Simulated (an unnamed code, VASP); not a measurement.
## Ta: VASP beside the unnamed code

```
Ta
1.0
    -1.65128    1.65128    1.65128
     1.65128   -1.65128    1.65128
     1.65128    1.65128   -1.65128
Ta
1
Direct
  0.00000 0.00000 0.00000
```

Alike in both runs: task relaxation of cell and atoms; functional revPBE; dispersion D3(BJ); k mesh 12 × 12 × 12; occupations fermi-dirac, width 0.1 eV; no spin polarisation.

|  | VASP | unnamed code |
| --- | --- | --- |
| version | VASP 6.6.1 | unnamed code |
| potentials or method | VASP PAW PBE potentials, release 64 (Ta_pv), cutoff 500 eV | plane waves, PAW |
| valence electrons in the cell | 11 | 13 |

```csv
,VASP,unnamed code,unnamed code less VASP
relaxed volume (Å³/atom),17.54,17.52,-0.020
relaxed length of the cell vector where the two differ most in proportion (Å),2.835,2.834,-0.0011
```

VASP's potentials were made for PBE, not for revPBE. VASP's potentials hold 11 valence electrons a cell and the unnamed code's 13, so a difference there can come from the potentials and not from the codes. The unnamed code's warnings: stress scf threshold loose.

Spin-orbit coupling is off throughout.

Run times:

|  | VASP | unnamed code |
| --- | --- | --- |
| wall time | not given | 4.1 s |
| run on | 1 core | 1 thread |
| processor | Intel Xeon 8259CL | Arm Neoverse V1 |
| launch command | `mpirun -np 1 vasp_std > vasp.out` | not recorded |

Each time is that of a single run on a shared host, so it is rough. The unnamed code's time covers its whole relaxation, of 5 steps. The unnamed code was a development build.
